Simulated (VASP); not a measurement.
A run of VASP 6.6.1:

The input INCAR:

```
PREC = Accurate
ENCUT = 520
EDIFF = 1E-7
ISMEAR = 0
SIGMA = 0.05
LREAL = F
LASPH = T
NELM = 80
ALGO = Normal
ISIF = 2
LWAVE = F
LCHARG = F
GGA = PE
NBANDS = 35
```

KPOINTS

```
regular mesh
0
Gamma
  6 6 8
```

POSCAR

```
SnO2
1.0
    4.8277049961      0.0000000000      0.0000000000
    0.0000000000      4.8277049961      0.0000000000
    0.0000000000      0.0000000000      3.1084713030
Sn O
2 4
Direct
    0.0000000000      0.0000000000      0.0000000000
    0.5000000000      0.5000000000      0.5000000000
    0.3066050863      0.3066050863      0.0000000000
    0.1933949137      0.8066050863      0.5000000000
    0.6933949137      0.6933949137      0.0000000000
    0.8066050863      0.1933949137      0.5000000000
```

Potentials or basis: VASP PAW PBE potentials, release 64 (Sn_d, O).

Command:

```console
$ cat potpaw_PBE.64/Sn_d/POTCAR potpaw_PBE.64/O/POTCAR > POTCAR
$ mpirun -np 1 vasp_std > vasp.out
```

Hardware: 1 thread of Intel Xeon 8481C, on a shared host.

**Question.** Estimate the wall time of this run.

**Answer.** Wall time 78 s on 1 thread of Intel Xeon 8481C, with other jobs on the host, peak memory 0.23 GiB. Counts: scf iterations 14, k points 50.
